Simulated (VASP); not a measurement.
Write the native input for VASP 6.6.1 that does the following.

```yaml
Task: single point
Functional: PBE
Potentials_or_basis: VASP PAW PBE potentials, release 64 (Sn_d, Te)
Cutoff: 500 eV
k_mesh: 8 × 8 × 8
Occupations: fermi-dirac, width 0.02 eV
Spin: no spin polarisation
Dipole_correction: no
Further_INCAR_settings: ALGO = Normal; EDIFF = 1e-06; NBANDS = 17
```

The structure of SnTe lies in POSCAR:

```
SnTe
1.0
    0.0000000000      3.0936504342      3.2016676258
    3.0936504342      0.0000000000      3.2016676258
    3.0936504342      3.0936504342      0.0000000000
Sn Te
1 1
Direct
    0.0000000000      0.0000000000      0.0000000000
    0.5000000000      0.5000000000      0.5000000000
```

This cell differs from its parent crystal: epitaxial xy strain -3.0%.

One way to write it, as run:

INCAR

```
SYSTEM = SnTe
PREC = Accurate
ENCUT = 500
EDIFF = 1E-6
ISMEAR = -1
SIGMA = 0.02
LREAL = .False.
LASPH = .True.
NELM = 120
ALGO = Normal
ISIF = 2
LWAVE = .False.
LCHARG = .False.
GGA = PE
NBANDS = 17
GGA_COMPAT = .False.
```

KPOINTS

```
regular mesh
0
Gamma
  8 8 8
  0 0 0
```

Potentials or basis: VASP PAW PBE potentials, release 64 (Sn_d, Te).

The run is started by

```sh
$ cat potpaw_PBE.64/Sn_d/POTCAR potpaw_PBE.64/Te/POTCAR > POTCAR
$ mpirun -np 1 vasp_std > vasp.out
```

It gave:

* Pressure: 3.5 GPa
* Band gap on the k mesh: 0.24 eV

Caveat: the cell differs from its parent crystal (epitaxial xy strain -3.0%); the cell stands under pressure; semilocal functionals underestimate gaps, and a narrow one can read as zero; spin-orbit coupling is left out, which moves the levels of the heavy elements.

It took 30 s on 1 thread of Intel(R) Xeon(R) Processor (Emerald Rapids) (shared host), peak memory 0.21 GiB.
